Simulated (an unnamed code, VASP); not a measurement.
# Y in VASP and in the unnamed code

INCAR

```
SYSTEM = Y
PREC = Accurate ; ENCUT = 500
EDIFF = 1E-6 ; ISMEAR = 0
SIGMA = 0.1 ; LREAL = .False.
LASPH = .True. ; NELM = 120
ALGO = Normal ; ISIF = 2
LWAVE = .False. ; LCHARG = .False.
GGA = PE ; NBANDS = 12
GGA_COMPAT = .False.
```

KPOINTS

```
Automatic mesh
0
Gamma
  6 6 6
  0 0 0
```

POSCAR

```
Y
1.0
    3.2757018371      0.0000000000      0.0000000000
    0.0000000000      3.2757018371      0.0000000000
    0.0000000000      0.0000000000      3.2757018371
Y
1
Direct
    0.0000000000      0.0000000000      0.0000000000
```

Input for the unnamed code:

```yaml
crystal:
  lattice:
    - [3.2757018371, 0.0, 0.0]
    - [0.0, 3.2757018371, 0.0]
    - [0.0, 0.0, 3.2757018371]
  atoms:
    - { symbol: "Y", position: [0.0, 0.0, 0.0] }
basis:
  ecutwfc: 420
kpoints:
  mp_grid: { grid: [6, 6, 6] }
hamiltonian:
  xc: pbe
scf:
  occupations: { method: gaussian, width: 0.1 }
  lower_state_search: "off"
output:
  forces: true
  stress: true
  eigenvalues: true
```

Alike in both runs: task single point; functional PBE; k mesh 6 × 6 × 6; occupations gaussian, width 0.1 eV; no spin polarisation.

```csv
,VASP,unnamed code
version,VASP 6.6.1,unnamed code
potentials or method,"VASP PAW PBE potentials, release 64 (Y_sv)","scalar-relativistic, plane waves, PAW"
plane-wave cutoff (eV),500,420
valence electrons in the cell,11,11
```

|  | VASP | unnamed code | unnamed code less VASP |
| --- | --- | --- | --- |
| gap on the k mesh at the Fermi level (eV) | none | none | - |
| pressure (GPa) | -0.6 | -0.5 | +0.10 |

A gap of «none» marks a metal or a gap that the smearing closes.
